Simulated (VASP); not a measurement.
## Bi2Se3: single point with PBE+D4

Bi2Se3, a slab with vacuum:

```xyz
5
Lattice="4.1799 0.0000 0.0000 -2.0899 3.6199 0.0000 0.0000 0.0000 28.6800" Properties=species:S:1:pos:R:3 pbc="T T T"
Se    0.0000    0.0000   14.1524
Se    0.0000    2.4132   17.6092
Se    2.0899    1.2066   21.0691
Bi    2.0899    1.2066   15.7000
Bi    0.0000    0.0000   19.5195
```

* Program: VASP 6.6.1
* Task: single point
* Functional: PBE
* Dispersion: D4
* Potentials or basis: VASP PAW PBE potentials, release 64 (Se, Bi_d)
* Cutoff: 400 eV
* k mesh: 12 × 12 × 1
* Occupations: gaussian, width 0.04 eV
* Spin: no spin polarisation
* Dipole correction: yes
* Further INCAR settings: ALGO = Normal; EDIFF = 1e-06; NBANDS = 32; NELMDL = -8

```yaml
Largest_force: 0.020 eV/Å
Band_gap_on_the_k_mesh: 0.80 eV (least direct gap 1.23 eV)
Dispersion_energy_per_atom: -0.355 eV
```

Forces in eV/Å, atoms in the order of the input:
```
Se   0.000  0.000 -0.020
Se   0.000  0.000  0.004
Se   0.000  0.000  0.008
Bi   0.000  0.000  0.011
Bi   0.000  0.000 -0.003
```

Levels at points of the mesh, in eV from the valence-band top:
```csv
k point,band 22,band 23,band 24,band 25,band 26,band 27
"(0.00, 0.00, 0.00)",-0.69,-0.67,-0.43,0.80,2.11,2.11
"(0.50, 0.00, 0.00)",-0.92,-0.80,-0.55,1.71,2.88,3.02
```

It took 4.4 min on 1 thread of Intel Xeon 8481C, with other jobs on the host, peak memory 0.47 GiB.

Caveat: spin-orbit coupling is left out, which moves the levels of the heavy elements.
